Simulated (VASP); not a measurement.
# Al3GaN4 (Cmmm) in VASP: notebook

Al3GaN4 is run at these levels: PBE; tasks: single point, relaxation of cell and atoms.

Everything below comes from runs of VASP 6.6.1. Logs are shortened: lines on timing, memory, paths and dates and some standing lists are left out, and cuts for length are marked.

**1. The cell of the first run**

Symmetry: Cmmm, No. 65, orthorhombic system. The conventional cell has a = 5.831 Å, b = 8.245 Å, c = 2.915 Å, α = 90.00°, β = 90.00°, γ = 90.00°. Al (site symmetry mmm) has 6 N at 2.03 Å within 2.7 Å. Within 2.7 Å of Al (site symmetry 2/m) lie 6 N at 2.06 Å. Within 2.8 Å of Ga (site symmetry mmm) lie 6 N at 2.09 Å. Within 2.7 Å of N (site symmetry m2m) lie 5 Al at 2.03 to 2.06 Å and 1 Ga at 2.09 Å. N (site symmetry 2mm) has 4 Al at 2.03 to 2.06 Å and 2 Ga at 2.09 Å within 2.7 Å.

**2. Single point, PBE**

Contents of INCAR:

```
SYSTEM = Al3GaN4
PREC = Accurate ; ENCUT = 520
EDIFF = 1E-6 ; ISMEAR = 0
SIGMA = 0.1 ; LREAL = .False.
LASPH = .True. ; NELM = 100
ALGO = Normal ; ISIF = 2
LWAVE = .False. ; LCHARG = .False.
GGA = PE ; NBANDS = 31
```

Contents of KPOINTS:

```
Automatic mesh
0
Gamma
  4 4 6
  0 0 0
```

Contents of POSCAR:

```
Al3GaN4
1.0
    2.9155567435     -4.1226523530      0.0000000000
    2.9155567435      4.1226523530      0.0000000000
    0.0000000000      0.0000000000      2.9153484584
Al Ga N
3 1 4
Direct
    0.0000000000      0.0000000000      0.0000000000
    0.0000000000      0.5000000000      0.5000000000
    0.5000000000      0.0000000000      0.5000000000
    0.5000000000      0.5000000000      0.0000000000
    0.7536510857      0.2463489143      0.0000000000
    0.2463489143      0.7536510857      0.0000000000
    0.7574888669      0.7574888669      0.5000000000
    0.2425111331      0.2425111331      0.5000000000
```

Potentials or basis: VASP PAW PBE potentials, release 64 (Al, Ga_d, N).

Started as:

```console
> cat potpaw_PBE.64/Al/POTCAR potpaw_PBE.64/Ga_d/POTCAR potpaw_PBE.64/N/POTCAR > POTCAR
> mpirun -np 1 vasp_std > vasp.out
```

OUTCAR:

```text
SYSTEM = Al3GaN4
   PREC = Accurate
   ENCUT = 520
   EDIFF = 1E-6
   ISMEAR = 0
   LREAL = .False.
   LASPH = .True.
   NELM = 100
   ISIF = 2
   GGA = PE

 ion  position               nearest neighbor table
   1  0.000  0.000  0.000-   7 2.03   8 2.03   7 2.03   8 2.03   5 2.03   6 2.03   2 2.92   3 2.92
                             2 2.92   3 2.92   2 2.92   2 2.92   3 2.92   3 2.92   4 2.92   4 2.92
   2  0.000  0.500  0.500-   5 2.06   6 2.06   5 2.06   6 2.06   7 2.06   8 2.06   1 2.92   4 2.92
                             1 2.92   4 2.92   1 2.92   1 2.92   4 2.92   4 2.92   3 2.92   3 2.92
   3  0.500  0.000  0.500-   5 2.06   6 2.06   5 2.06   6 2.06   7 2.06   8 2.06   1 2.92   4 2.92
                             1 2.92   4 2.92   4 2.92   4 2.92   1 2.92   1 2.92   2 2.92   2 2.92
   4  0.500  0.500  0.000-   5 2.09   6 2.09   7 2.09   8 2.09   7 2.09   8 2.09   2 2.92   3 2.92
                             2 2.92   3 2.92   3 2.92   3 2.92   2 2.92   2 2.92   1 2.92   1 2.92
   5  0.754  0.246  0.000-   1 2.03   2 2.06   3 2.06   2 2.06   3 2.06   4 2.09
   6  0.246  0.754  0.000-   1 2.03   2 2.06   3 2.06   2 2.06   3 2.06   4 2.09
   7  0.757  0.757  0.500-   1 2.03   1 2.03   3 2.06   2 2.06   4 2.09   4 2.09
   8  0.243  0.243  0.500-   1 2.03   1 2.03   3 2.06   2 2.06   4 2.09   4 2.09

  LATTYP: Found a base centered orthorhombic cell.
 ALAT       =     5.8311134870
 B/A-ratio  =     1.4140189047
 C/A-ratio  =     0.4999642804

  Lattice vectors:

 A1 = (   2.9155567435,  -4.1226523530,   0.0000000000)
 A2 = (   2.9155567435,   4.1226523530,   0.0000000000)
 A3 = (   0.0000000000,   0.0000000000,   2.9153484584)

Analysis of symmetry for initial positions (statically):
=====================================================================
 Subroutine PRICEL returns:
 Original cell was already a primitive cell.

 Routine SETGRP: Setting up the symmetry group for a
 base centered orthorhombic supercell.

 Subroutine GETGRP returns: Found  8 space group operations
 (whereof  8 operations were pure point group operations)
 out of a pool of  8 trial point group operations.

The static configuration has the point symmetry D_2h.

Analysis of symmetry for dynamics (positions and initial velocities):
=====================================================================
 Subroutine PRICEL returns:
 Original cell was already a primitive cell.

 Routine SETGRP: Setting up the symmetry group for a
 base centered orthorhombic supercell.

 Subroutine GETGRP returns: Found  8 space group operations
 (whereof  8 operations were pure point group operations)
 out of a pool of  8 trial point group operations.

The dynamic configuration has the point symmetry D_2h.

 Subroutine INISYM returns: Found  8 space group operations
 (whereof  8 operations are pure point group operations),
 and found     1 'primitive' translations

----------------------------------------------------------------------------------------

                                     Primitive cell

  volume of cell :      70.0840

  direct lattice vectors                    reciprocal lattice vectors
     2.915556743 -4.122652353  0.000000000     0.171493833 -0.121281146  0.000000000
     2.915556743  4.122652353  0.000000000     0.171493833  0.121281146  0.000000000
     0.000000000  0.000000000  2.915348458     0.000000000  0.000000000  0.343012170

  length of vectors
     5.049429032  5.049429032  2.915348458     0.210045830  0.210045830  0.343012170

  position of ions in fractional coordinates (direct lattice)
     0.000000000  0.000000000  0.000000000
     0.000000000  0.500000000  0.500000000
     0.500000000  0.000000000  0.500000000
     0.500000000  0.500000000  0.000000000
     0.753651086  0.246348914  0.000000000
     0.246348914  0.753651086  0.000000000
     0.757488867  0.757488867  0.500000000
     0.242511133  0.242511133  0.500000000

  ion indices of the primitive-cell ions
   primitive index   ion index
                 1           1
                 2           2
                 3           3
                 4           4
                 5           5
                 6           6
                 7           7
                 8           8

----------------------------------------------------------------------------------------

 KPOINTS: Automatic mesh

Automatic generation of k-mesh.
 Grid dimensions read from file:
 generate k-points for:    4    4    6

 Generating k-lattice:

  Cartesian coordinates                     Fractional coordinates (reciprocal lattice)
     0.042873458 -0.030320286  0.000000000     0.250000000  0.000000000  0.000000000
     0.042873458  0.030320286  0.000000000     0.000000000  0.250000000  0.000000000
     0.000000000  0.000000000  0.057168695     0.000000000  0.000000000  0.166666667

  Length of vectors
     0.052511458  0.052511458  0.057168695

  Shift w.r.t. Gamma in fractional coordinates (k-lattice)
     0.000000000  0.000000000  0.000000000

 Subroutine IBZKPT returns following result:
 ===========================================

 Found     28 irreducible k-points:

 Following reciprocal coordinates:
            Coordinates               Weight
  0.000000  0.000000  0.000000      1.000000
  0.250000  0.000000  0.000000      4.000000
  0.500000  0.000000  0.000000      2.000000
  0.250000  0.250000  0.000000      2.000000
  0.500000  0.250000  0.000000      4.000000
 -0.250000  0.250000  0.000000      2.000000
[... 16 lines left out ...]
  0.250000  0.000000  0.500000      4.000000
  0.500000  0.000000  0.500000      2.000000
 [... further k-points ...]
   k-points           NKPTS =     28   k-points in BZ     NKDIM =     28   number of bands    NBANDS=     31
   number of dos      NEDOS =    301   number of ions     NIONS =      8
   total plane-waves  NPLWV =  38400
   dimension x,y,z NGX =    40 NGY =   40 NGZ =   24
   dimension x,y,z NGXF=    80 NGYF=   80 NGZF=   48
   ions per type =               3   1   4
   NGX,Y,Z   is equivalent  to a cutoff of  13.17, 13.17, 13.69 a.u.
   NGXF,Y,Z  is equivalent  to a cutoff of  26.34, 26.34, 27.37 a.u.
 SYSTEM =  Al3GaN4
   PREC   = accura    normal or accurate (medium, high low for compatibility)
   ISTART =      0    job   : 0-new  1-cont  2-samecut
   ICHARG =      2    charge: 1-file 2-atom 10-const
   ISPIN  =      1    spin polarized calculation?
   LNONCOLLINEAR =      F non collinear calculations
   LSORBIT =      F    spin-orbit coupling
   LASPH  =      T    aspherical Exc in radial PAW
   ENCUT  =  520.0 eV  38.22 Ry    6.18 a.u.   9.39  9.39  5.42*2*pi/ulx,y,z
   NELM   =    100;   NELMIN=  2; NELMDL= -5     # of ELM steps
   EDIFF  = 0.1E-05   stopping-criterion for ELM
   LREAL  =      F    real-space projection
   EDIFFG = 0.1E-04   stopping-criterion for IOM
   NSW    =      0    number of steps for IOM
   IBRION =     -1    ionic relax: 0-MD 1-quasi-New 2-CG
   NFREE  =      0    steps in history (QN), initial steepest desc. (CG)
   ISIF   =      2    stress and relaxation
   ISYM   =      2    0-nonsym 1-usesym 2-fastsym
   POTIM  = 0.5000    time-step for ionic-motion
   TEBEG  =    0.0;   TEEND  =   0.0 temperature during run
   PSTRESS=    0.0 pullay stress
   NELECT =      42.0000    total number of electrons
   NUPDOWN=      -1.0000    fix difference up-down
   EMIN   =  10.00;   EMAX   =-10.00  energy-range for DOS
   EFERMI =   0.00;   METHOD = LEGACY
   ISMEAR =     0;   SIGMA  =   0.10  broadening in eV -4-tet -1-fermi 0-gaus
   EFERMI_NEDOS =   21; number of points for ismear=-14 and -15
   IALGO  =     38    algorithm
   IMIX   =      4    mixing-type and parameters
     AMIX     =   0.40;   BMIX     =  1.00
     AMIX_MAG =   1.60;   BMIX_MAG =  1.00
  volume/ion in A,a.u.               =       8.76        59.12
  Fermi-wavevector in a.u.,A,eV,Ry     =   1.380231  2.608258 25.919601  1.905037
  Thomas-Fermi vector in A             =   2.505127
   LORBIT       =      0    0 simple, 1 ext, 2 COOP (PROOUT), +10 PAW based schemes
   GGA     = PE    functional components
   LHFCALC =     F    Hartree Fock is set to
   AEXX    =    0.0000 exact exchange contribution
   IVDW    =     0    specifies the selected vdW correction
   LEPSILON=     F    determine dielectric tensor
   LRPA    =     F    only Hartree local field effects (RPA)
 non-spin polarized calculation
 Gauss-broadening in eV      SIGMA  =   0.10
  energy-cutoff  :      520.00
  volume of cell :       70.08
 maximum number of plane-waves:      1922
 NGX is ok and might be reduce to    40
   NGX = 19   NGY = 19   NGZ = 11

 number of electron      42.0000012 magnetization

 Free energy of the ion-electron system (eV)
  ---------------------------------------------------
  ext. energy  EPLUGINS =         0.00000000
  ---------------------------------------------------
  free energy    TOTEN  =       -54.63500539 eV

  energy without entropy =      -54.63500539  energy(sigma->0) =      -54.63500539

 E-fermi :   9.5475     XC(G=0): -12.3893

 val. band max:        9.0311512449   @ k =   0.0000   0.0000   0.1667
 cond. band min:      11.5551965516   @ k =   0.5000   0.5000   0.5000
 fundamental gap:      2.5240453067
 Fermi energy:         9.5474786594

 k-point     1 :       0.0000    0.0000    0.0000
  band No.  band energies     occupation
      1      -8.1617      2.00000
      2      -5.6287      2.00000
      3      -5.0249      2.00000
      4      -5.0069      2.00000
      5      -4.8033      2.00000
      6      -4.7304      2.00000
[... 23 lines left out ...]
     30      19.5614      0.00000
     31      20.8670      0.00000

 k-point     2 :       0.2500    0.0000    0.0000
  band No.  band energies     occupation
      1      -7.8537      2.00000
      2      -5.7687      2.00000
      3      -5.7201      2.00000
      4      -4.8702      2.00000
      5      -4.7915      2.00000
      6      -4.6983      2.00000
[... 740 lines left out ...]
 k-point    24 :       0.5000    0.0000    0.5000
  band No.  band energies     occupation
      1      -6.0132      2.00000
      2      -5.4718      2.00000
      3      -4.7832      2.00000
      4      -4.6865      2.00000
      5      -4.6616      2.00000
      6      -4.6291      2.00000
[... 23 lines left out ...]
     30      19.9937      0.00000
     31      20.0256      0.00000

 [... further k-points ...]

------------------------ aborting loop because EDIFF is reached ----------------------------------------

  FORCE on cell =-STRESS in cart. coord.  units (eV):
  Direction    XX          YY          ZZ          XY          YZ          ZX
  --------------------------------------------------------------------------------------
  -------------------------------------------------------------------------------------
  Total        0.0237131      0.0178756      0.0200125      0.0000000      0.0000000      0.0000000
  in kB        0.5421015      0.4086505      0.4575012      0.0000000      0.0000000      0.0000000
  external PRESSURE =       0.4694178 kB  Pullay stress =       0.0000000 kB

 VOLUME and BASIS-vectors are now :
 -----------------------------------------------------------------------------
  energy-cutoff  :      520.00
  volume of cell :       70.08
      direct lattice vectors                 reciprocal lattice vectors
     2.915556743 -4.122652353  0.000000000     0.171493833 -0.121281146  0.000000000
     2.915556743  4.122652353  0.000000000     0.171493833  0.121281146  0.000000000
     0.000000000  0.000000000  2.915348458     0.000000000  0.000000000  0.343012170

 POSITION                                       TOTAL-FORCE (eV/Angst)
 -----------------------------------------------------------------------------------
      0.00000      0.00000      0.00000        -0.000000      0.000000      0.000000
      1.45778      2.06133      1.45767        -0.000000      0.000000      0.000000
      1.45778     -2.06133      1.45767        -0.000000      0.000000      0.000000
      2.91556      0.00000      0.00000        -0.000000      0.000000      0.000000
      2.91556     -2.09143      0.00000        -0.000000     -0.029108      0.000000
      2.91556      2.09143      0.00000        -0.000000      0.029108     -0.000000
      4.41700      0.00000      1.45767         0.038286      0.000000      0.000000
      1.41411      0.00000      1.45767        -0.038286      0.000000     -0.000000
 -----------------------------------------------------------------------------------
    total drift:                               -0.000000      0.000000     -0.000000

  FREE ENERGIE OF THE ION-ELECTRON SYSTEM (eV)
  ---------------------------------------------------
  free  energy   TOTEN  =       -54.6350053880 eV

  energy  without entropy=      -54.6350053880  energy(sigma->0) =      -54.63500539
```

It took 22 s on 1 thread of Intel Xeon 6975P-C (Granite Rapids), shared host; peak memory 0.21 GiB.

Results:

```yaml
Free_energy: -54.6350 eV
Pressure: 0.0 GPa
Largest_force: 0.038 eV/Å
Band_gap_on_the_k_mesh: 2.52 eV (least direct gap 2.95 eV)
```

Forces in eV/Å, atoms in the order of the input:
```
Al   0.000  0.000  0.000
Al   0.000  0.000  0.000
Al   0.000  0.000  0.000
Ga   0.000  0.000  0.000
N    0.000 -0.029  0.000
N    0.000  0.029  0.000
N    0.038  0.000  0.000
N   -0.038  0.000  0.000
```

A k mesh can miss the band edges.

**3. Single point, PBE**

This run uses another cell than the first one, of 13.32 Å³/atom.

INCAR: that of step 2 with these lines changed.

```diff
@@ -4,3 +4,3 @@
 SIGMA = 0.1 ; LREAL = .False.
-LASPH = .True. ; NELM = 100
+LASPH = .True. ; NELM = 80
 ALGO = Normal ; ISIF = 2
```

KPOINTS is that of step 2.

Contents of POSCAR:

```
Al3GaN4
1.0
    3.3522266300     -4.7407643700      0.0000000000
    3.3522266300      4.7407643700      0.0000000000
    0.0000000000      0.0000000000      3.3522266300
Al Ga N
3 1 4
Direct
    0.0000000000      0.0000000000      0.0000000000
    0.0000000000      0.5000000000      0.5000000000
    0.5000000000      0.0000000000      0.5000000000
    0.5000000000      0.5000000000      0.0000000000
    0.7500000000      0.2500000000      0.0000000000
    0.2500000000      0.7500000000      0.0000000000
    0.7500000000      0.7500000000      0.5000000000
    0.2500000000      0.2500000000      0.5000000000
```

Potentials or basis: VASP PAW PBE potentials, release 64 (Al, Ga_d, N).

Started as:

```console
> cat potpaw_PBE.64/Al/POTCAR potpaw_PBE.64/Ga_d/POTCAR potpaw_PBE.64/N/POTCAR > POTCAR
> mpirun -np 1 vasp_std > vasp.out
```

Wall time 45 s (1 thread of Intel Xeon 6975P-C (Granite Rapids), shared host); peak memory 0.28 GiB.

The run converged. Its results:

* Free energy: -47.8316 eV
* Pressure: -40.4 GPa
* Largest force: 0.529 eV/Å
* Band gap on the k mesh: zero (bands 21 and 22 overlap by 0.14 eV)

Forces in eV/Å, atoms in the order of the input:
```
Al   0.000  0.000  0.000
Al   0.000  0.000  0.000
Al   0.000  0.000  0.000
Ga   0.000  0.000  0.000
N    0.000 -0.386  0.000
N    0.000  0.386  0.000
N    0.529  0.000  0.000
N   -0.529  0.000  0.000
```

Stress tensor (GPa, compression positive):
```
-40.42   0.00   0.00
  0.00 -40.49   0.00
  0.00   0.00 -40.32
```

Levels at points of the mesh, in eV from the Fermi level:
| k point | band 18 | band 19 | band 20 | band 21 | band 22 | band 23 | band 24 | band 25 |
| --- | --- | --- | --- | --- | --- | --- | --- | --- |
| (0.00, 0.00, 0.00) | -0.28 | -0.26 | -0.09 | -0.09 | -0.09 | 0.56 | 3.49 | 3.49 |
| (0.50, 0.00, 0.00) | -0.33 | -0.33 | -0.18 | -0.18 | 2.38 | 2.93 | 3.11 | 3.25 |
| (0.50, 0.50, 0.00) | -1.03 | -1.02 | -0.58 | -0.34 | 2.63 | 3.20 | 4.93 | 5.15 |
| (0.00, 0.00, 0.50) | -2.55 | -2.44 | -0.58 | -0.33 | 3.12 | 3.88 | 5.04 | 5.15 |
| (0.50, 0.00, 0.50) | -1.27 | -1.25 | -1.19 | -1.08 | 2.13 | 3.24 | 3.26 | 3.33 |
| (0.50, 0.50, 0.50) | -0.51 | -0.50 | -0.28 | -0.27 | -0.18 | 0.83 | 3.49 | 3.49 |

Caveat: the cell stands under tension; semilocal functionals underestimate gaps, so a narrow gap can read as zero.

(Continued in part 2 of 2.)
